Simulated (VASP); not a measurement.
# Si16Ge (a cell with a defect) in VASP: a series of runs

Si16Ge (a cell with a defect) is run at these levels: PBE; tasks: single point.

All numbers are computed with VASP 6.6.1; they aren't measurements. Logs are shortened: lines on timing, memory, paths and dates and some standing lists are left out, and cuts for length are marked.

### 1 The cell of the first run

The cell holds a defect, 17 atoms: a = 7.679 Å, b = 7.679 Å, c = 7.679 Å, α = 60.00°, β = 60.00°, γ = 60.00°.

### 2 Single point, PBE

File INCAR:

```
SYSTEM = Si16Ge
  PREC = Accurate
  ENCUT = 520
  EDIFF = 1E-6
  ISMEAR = 0
  SIGMA = 0.02
  LREAL = Auto
  LASPH = .TRUE.
  NELM = 80
  ALGO = Normal
  ISIF = 2
  LWAVE = .FALSE.
  LCHARG = .FALSE.
  GGA = PE
  NBANDS = 53
```

File KPOINTS:

```
Automatic mesh
0
G
  2 2 2
  0 0 0
```

File POSCAR:

```
Si16Ge
1.0
    0.0000000000      5.4300000000      5.4300000000
    5.4300000000      0.0000000000      5.4300000000
    5.4300000000      5.4300000000      0.0000000000
Si Ge
16 1
Direct
    0.0028916748     -0.0118068794      0.0060235297
    0.1298448073      0.1202998680      0.1293964848
   -0.0022162861      0.0004324397      0.5001285979
    0.1292374109      0.1209143759      0.6206108024
    0.0064342152      0.5027472580      0.0024769532
    0.1251494900      0.6249959690      0.1247050510
    0.0028957297      0.5062995166      0.4879090239
    0.1298537286      0.6296990397      0.6199944092
    0.5005823306      0.0014830617     -0.0026477230
    0.6204588399      0.1202998680      0.1293964848
    0.5016552485      0.0004324397      0.5001285979
    0.6251476628      0.1249949618      0.6247097125
    0.4883415736      0.5027472580      0.0024769532
    0.6210804134      0.6290673445      0.1287718288
    0.5005899892      0.4976332215      0.5011868002
    0.6204528225      0.6296990397      0.6199944092
    0.8751768990      0.3749895176      0.8746566843
```

Potentials or basis: VASP PAW PBE potentials, release 64 (Si, Ge_d).

The run is started by

```bash
cat potpaw_PBE.64/Si/POTCAR potpaw_PBE.64/Ge_d/POTCAR > POTCAR
mpirun -np 1 vasp_std > vasp.out
```

OUTCAR:

```text
SYSTEM = Si16Ge
   PREC = Accurate
   ENCUT = 520
   EDIFF = 1E-6
   ISMEAR = 0
   LREAL = Auto
   LASPH = .TRUE.
   NELM = 80
   ISIF = 2
   GGA = PE

 ion  position               nearest neighbor table
   1  0.003  0.988  0.006-   6 2.28  10 2.40   2 2.40   4 2.42  17 2.43
   2  0.130  0.120  0.129-   3 2.33   9 2.33   1 2.40   5 2.40  17 2.77
   3  0.998  0.000  0.500-   2 2.33   8 2.33   4 2.34  12 2.34
   4  0.129  0.121  0.621-  11 2.34   3 2.34   7 2.42   1 2.42  17 2.76
   5  0.006  0.503  0.002-   6 2.28   2 2.40   8 2.40  14 2.42  17 2.43
   6  0.125  0.625  0.125-   5 2.28  13 2.28   1 2.28   7 2.28
   7  0.003  0.506  0.488-   6 2.28  16 2.40   8 2.40   4 2.42  17 2.42
   8  0.130  0.630  0.620-   3 2.33  15 2.33   7 2.40   5 2.40  17 2.77
   9  0.501  0.001  0.997-   2 2.33  10 2.33  14 2.34  12 2.34
  10  0.620  0.120  0.129-  11 2.33   9 2.33   1 2.40  13 2.40  17 2.77
  11  0.502  0.000  0.500-  10 2.33  16 2.33   4 2.34  12 2.34
  12  0.625  0.125  0.625-  11 2.34   3 2.34  15 2.34   9 2.34
  13  0.488  0.503  0.002-   6 2.28  10 2.40  16 2.40  14 2.42  17 2.43
  14  0.621  0.629  0.129-  15 2.34   9 2.34   5 2.42  13 2.42  17 2.76
  15  0.501  0.498  0.501-  16 2.33   8 2.33  14 2.34  12 2.34
  16  0.620  0.630  0.620-  11 2.33  15 2.33   7 2.40  13 2.40  17 2.77
  17  0.875  0.375  0.875-   7 2.42   1 2.43  13 2.43   5 2.43   4 2.76  14 2.76  16 2.77   8 2.77
                            10 2.77   2 2.77

  LATTYP: Found a face centered cubic cell.
 ALAT       =    10.8600000000

  Lattice vectors:

 A1 = (   0.0000000000,   5.4300000000,   5.4300000000)
 A2 = (   5.4300000000,   0.0000000000,   5.4300000000)
 A3 = (   5.4300000000,   5.4300000000,   0.0000000000)

Analysis of symmetry for initial positions (statically):
=====================================================================
 Subroutine PRICEL returns:
 Original cell was already a primitive cell.

 Routine SETGRP: Setting up the symmetry group for a
 face centered cubic supercell.

 Subroutine GETGRP returns: Found  2 space group operations
 (whereof  2 operations were pure point group operations)
 out of a pool of 48 trial point group operations.

The static configuration has the point symmetry C_1h.

Analysis of symmetry for dynamics (positions and initial velocities):
=====================================================================
 Subroutine PRICEL returns:
 Original cell was already a primitive cell.

 Routine SETGRP: Setting up the symmetry group for a
 face centered cubic supercell.

 Subroutine GETGRP returns: Found  2 space group operations
 (whereof  2 operations were pure point group operations)
 out of a pool of 48 trial point group operations.

The dynamic configuration has the point symmetry C_1h.

 Subroutine INISYM returns: Found  2 space group operations
 (whereof  2 operations are pure point group operations),
 and found     1 'primitive' translations

----------------------------------------------------------------------------------------

                                     Primitive cell

  volume of cell :     320.2060

  direct lattice vectors                    reciprocal lattice vectors
     0.000000000  5.430000000  5.430000000    -0.092081031  0.092081031  0.092081031
     5.430000000  0.000000000  5.430000000     0.092081031 -0.092081031  0.092081031
     5.430000000  5.430000000  0.000000000     0.092081031  0.092081031 -0.092081031

  length of vectors
     7.679179644  7.679179644  7.679179644     0.159489025  0.159489025  0.159489025

  position of ions in fractional coordinates (direct lattice)
     0.002891675  0.988193121  0.006023530
     0.129844807  0.120299868  0.129396485
     0.997783714  0.000432440  0.500128598
     0.129237411  0.120914376  0.620610802
     0.006434215  0.502747258  0.002476953
     0.125149490  0.624995969  0.124705051
[... 9 lines left out ...]
     0.620452822  0.629699040  0.619994409
     0.875176899  0.374989518  0.874656684

  ion indices of the primitive-cell ions
   primitive index   ion index
                 1           1
                 2           2
                 3           3
                 4           4
                 5           5
                 6           6
[... 9 lines left out ...]
                16          16
                17          17

----------------------------------------------------------------------------------------

 KPOINTS: Automatic mesh

Automatic generation of k-mesh.
 Grid dimensions read from file:
 generate k-points for:    2    2    2

 Generating k-lattice:

  Cartesian coordinates                     Fractional coordinates (reciprocal lattice)
    -0.046040516  0.046040516  0.046040516     0.500000000  0.000000000  0.000000000
     0.046040516 -0.046040516  0.046040516     0.000000000  0.500000000  0.000000000
     0.046040516  0.046040516 -0.046040516     0.000000000  0.000000000  0.500000000

  Length of vectors
     0.079744512  0.079744512  0.079744512

  Shift w.r.t. Gamma in fractional coordinates (k-lattice)
     0.000000000  0.000000000  0.000000000

 Subroutine IBZKPT returns following result:
 ===========================================

 Found      6 irreducible k-points:

 Following reciprocal coordinates:
            Coordinates               Weight
  0.000000  0.000000  0.000000      1.000000
  0.500000  0.000000  0.000000      2.000000
  0.000000  0.500000  0.000000      1.000000
  0.000000  0.000000  0.500000      1.000000
  0.500000  0.500000  0.000000      2.000000
  0.000000  0.500000  0.500000      1.000000
   k-points           NKPTS =      6   k-points in BZ     NKDIM =      6   number of bands    NBANDS=     53
   number of dos      NEDOS =    301   number of ions     NIONS =     17
   total plane-waves  NPLWV = 216000
   dimension x,y,z NGX =    60 NGY =   60 NGZ =   60
   dimension x,y,z NGXF=   120 NGYF=  120 NGZF=  120
   ions per type =              16   1
   NGX,Y,Z   is equivalent  to a cutoff of  12.99, 12.99, 12.99 a.u.
   NGXF,Y,Z  is equivalent  to a cutoff of  25.98, 25.98, 25.98 a.u.
 SYSTEM =  Si16Ge
   PREC   = accura    normal or accurate (medium, high low for compatibility)
   ISTART =      0    job   : 0-new  1-cont  2-samecut
   ICHARG =      2    charge: 1-file 2-atom 10-const
   ISPIN  =      1    spin polarized calculation?
   LNONCOLLINEAR =      F non collinear calculations
   LSORBIT =      F    spin-orbit coupling
   LASPH  =      T    aspherical Exc in radial PAW
   ENCUT  =  520.0 eV  38.22 Ry    6.18 a.u.  14.28 14.28 14.28*2*pi/ulx,y,z
   NELM   =     80;   NELMIN=  2; NELMDL= -5     # of ELM steps
   EDIFF  = 0.1E-05   stopping-criterion for ELM
   LREAL  =      T    real-space projection
   EDIFFG = 0.1E-04   stopping-criterion for IOM
   NSW    =      0    number of steps for IOM
   IBRION =     -1    ionic relax: 0-MD 1-quasi-New 2-CG
   NFREE  =      0    steps in history (QN), initial steepest desc. (CG)
   ISIF   =      2    stress and relaxation
   ISYM   =      2    0-nonsym 1-usesym 2-fastsym
   POTIM  = 0.5000    time-step for ionic-motion
   TEBEG  =    0.0;   TEEND  =   0.0 temperature during run
   PSTRESS=    0.0 pullay stress
   NELECT =      78.0000    total number of electrons
   NUPDOWN=      -1.0000    fix difference up-down
   EMIN   =  10.00;   EMAX   =-10.00  energy-range for DOS
   EFERMI =   0.00;   METHOD = LEGACY
   ISMEAR =     0;   SIGMA  =   0.02  broadening in eV -4-tet -1-fermi 0-gaus
   EFERMI_NEDOS =   21; number of points for ismear=-14 and -15
   IALGO  =     38    algorithm
   IMIX   =      4    mixing-type and parameters
     AMIX     =   0.40;   BMIX     =  1.00
     AMIX_MAG =   1.60;   BMIX_MAG =  1.00
  volume/ion in A,a.u.               =      18.84       127.11
  Fermi-wavevector in a.u.,A,eV,Ry     =   1.022421  1.932096 14.222785  1.045345
  Thomas-Fermi vector in A             =   2.156100
   LORBIT       =      0    0 simple, 1 ext, 2 COOP (PROOUT), +10 PAW based schemes
   GGA     = PE    functional components
   LHFCALC =     F    Hartree Fock is set to
   AEXX    =    0.0000 exact exchange contribution
   IVDW    =     0    specifies the selected vdW correction
   LEPSILON=     F    determine dielectric tensor
   LRPA    =     F    only Hartree local field effects (RPA)
 non-spin polarized calculation
 Gauss-broadening in eV      SIGMA  =   0.02
  energy-cutoff  :      520.00
  volume of cell :      320.21
 maximum number of plane-waves:      8646
 NGX is ok and might be reduce to    60

 number of electron      77.9999997 magnetization

 Free energy of the ion-electron system (eV)
  ---------------------------------------------------
  ext. energy  EPLUGINS =         0.00000000
  ---------------------------------------------------
  free energy    TOTEN  =       -86.69244459 eV

  energy without entropy =      -86.69214421  energy(sigma->0) =      -86.69229440

 E-fermi :   6.9458     XC(G=0):  -9.7502

 val. band max:        6.9154881066   @ k =   0.0000   0.0000   0.0000
 cond. band min:       6.9787481262   @ k =   0.0000   0.0000   0.0000
 fundamental gap:      0.0632600197
 Fermi energy:         6.9458208509

 k-point     1 :       0.0000    0.0000    0.0000
  band No.  band energies     occupation
      1     -18.2676      2.00000
      2     -18.2671      2.00000
      3     -18.2671      2.00000
      4     -18.2537      2.00000
      5     -18.2533      2.00000
      6      -6.5238      2.00000
[... 43 lines left out ...]
     50       8.1127      0.00000
     51       9.0711      0.00000

 k-point     2 :       0.5000    0.0000    0.0000
  band No.  band energies     occupation
      1     -18.2676      2.00000
      2     -18.2671      2.00000
      3     -18.2671      2.00000
      4     -18.2537      2.00000
      5     -18.2533      2.00000
      6      -6.1911      2.00000
[... 208 lines left out ...]
 k-point     6 :       0.0000    0.5000    0.5000
  band No.  band energies     occupation
      1     -18.2676      2.00000
      2     -18.2671      2.00000
      3     -18.2671      2.00000
      4     -18.2537      2.00000
      5     -18.2533      2.00000
      6      -6.0888      2.00000
[... 43 lines left out ...]
     50      10.3357      0.00000
     51      10.3359      0.00000
 [bands above 51 left out]

------------------------ aborting loop because EDIFF is reached ----------------------------------------

  FORCE on cell =-STRESS in cart. coord.  units (eV):
  Direction    XX          YY          ZZ          XY          YZ          ZX
  --------------------------------------------------------------------------------------
  -------------------------------------------------------------------------------------
  Total       12.6771270     13.6216085     13.6216085     -0.0010760      0.0012142      0.0010761
  in kB       63.4310555     68.1568473     68.1568473     -0.0053840      0.0060753      0.0053841
  external PRESSURE =      66.5815833 kB  Pullay stress =       0.0000000 kB

 VOLUME and BASIS-vectors are now :
 -----------------------------------------------------------------------------
  energy-cutoff  :      520.00
  volume of cell :      320.21
      direct lattice vectors                 reciprocal lattice vectors
     0.000000000  5.430000000  5.430000000    -0.092081031  0.092081031  0.092081031
     5.430000000  0.000000000  5.430000000     0.092081031 -0.092081031  0.092081031
     5.430000000  5.430000000  0.000000000     0.092081031  0.092081031 -0.092081031

 POSITION                                       TOTAL-FORCE (eV/Angst)
 -----------------------------------------------------------------------------------
      5.39860      0.04841      5.38159        -0.005495     -0.005830      0.005830
      1.35585      1.40768      1.35829         0.000433      0.006151      0.000234
      2.71805      8.13366      5.42031         0.021034      0.014064      0.013957
      4.02648      4.07168      1.35832         0.015165     -0.000122      0.000122
      2.74337      0.04839      2.76486         0.002655     -0.006591     -0.005659
      4.07088      1.35671      4.07329         0.001684      0.000732     -0.000732
[... 9 lines left out ...]
      6.78584      6.73563      6.78832         0.000318     -0.005320     -0.000895
      6.78558      9.50160      6.78840         0.001996      0.000644     -0.000644
 -----------------------------------------------------------------------------------
    total drift:                                0.002532      0.001985     -0.001983

  FREE ENERGIE OF THE ION-ELECTRON SYSTEM (eV)
  ---------------------------------------------------
  free  energy   TOTEN  =       -86.6924445921 eV

  energy  without entropy=      -86.6921442092  energy(sigma->0) =      -86.69229440
```

Wall time 1.8 min (1 thread of Intel Xeon 6975P-C (Granite Rapids), shared host); peak memory 0.48 GiB.

What came out:

| Quantity | Value |
| --- | --- |
| Free energy | -86.6924 eV |
| Pressure | 6.7 GPa |
| Largest force | 0.029 eV/Å |
| Band gap on the k mesh | zero (bands 39 and 40 overlap by 0.34 eV) |

Forces in eV/Å, atoms in the order of the input:
```
Si  -0.005 -0.006  0.006
Si   0.000  0.006  0.000
Si   0.021  0.014  0.014
Si   0.015  0.000  0.000
Si   0.003 -0.007 -0.006
Si   0.002  0.001 -0.001
Si  -0.006  0.004 -0.004
Si   0.000  0.001  0.005
Si  -0.021  0.014 -0.014
Si   0.000  0.000 -0.006
Si   0.021 -0.014 -0.014
Si   0.001  0.001 -0.001
Si   0.003  0.006  0.007
Si  -0.016  0.000  0.000
Si  -0.021 -0.014  0.014
Si   0.000 -0.005 -0.001
Ge   0.002  0.001 -0.001
```

Caveat: the k points lie up to 0.50 Å⁻¹ apart.

[end of part 1 of 2]

The gap in the log of VASP goes by the Fermi energy; the results here count the filled bands.